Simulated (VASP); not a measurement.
Here is a VASP 6.6.1 calculation.

INCAR

```
SYSTEM = Fe
PREC     = Accurate       ! precision mode
ENCUT    = 520            ! plane-wave cutoff, eV
EDIFF    = 1E-6           ! SCF threshold, eV
ISMEAR   = 0              ! smearing method
SIGMA    = 0.15           ! smearing width, eV
LREAL    = .False.        ! projectors in reciprocal space
LASPH    = .True.         ! aspherical terms in the spheres
NELM     = 100            ! most SCF steps
ALGO     = Normal         ! electronic algorithm
ISIF     = 2              ! what is computed and relaxed
LWAVE    = .False.        ! write WAVECAR
LCHARG   = .False.        ! write CHGCAR
GGA      = PS             ! functional
NBANDS   = 15             ! bands
```

Contents of KPOINTS:

```
Automatic mesh
0
Gamma
  33 33 18
  0 0 0
```

File POSCAR:

```
Fe
1.0
    2.4976408179      0.0000000000      0.0000000000
   -1.2488204090      2.1630203979      0.0000000000
    0.0000000000      0.0000000000      3.6332051408
Fe
2
Direct
    0.3333333333      0.6666666667      0.2500000000
    0.6666666667      0.3333333333      0.7500000000
```

Potentials or basis: VASP PAW PBE potentials, release 64 (Fe).

Run with:

```sh
$ cat potpaw_PBE.64/Fe/POTCAR > POTCAR
$ mpirun -np 1 vasp_std > vasp.out
```

(1) Estimate the pressure.

(2) Estimate the band gap on the k mesh.

## Answers

(1) 2.5 GPa.

(2) zero (band 8 reaches 7.99 eV, above the bottom of band 9 at 6.10 eV).

Caveat: the PAW data sets were made with another functional, which shifts forces and pressure a little; the run has no spin polarisation.

Run time: the PBEsol single point behind this (2 atoms in its input) took 1.9 min on one MPI rank of AMD EPYC 9R45 (Zen 5). The host was shared, so the time is rough.
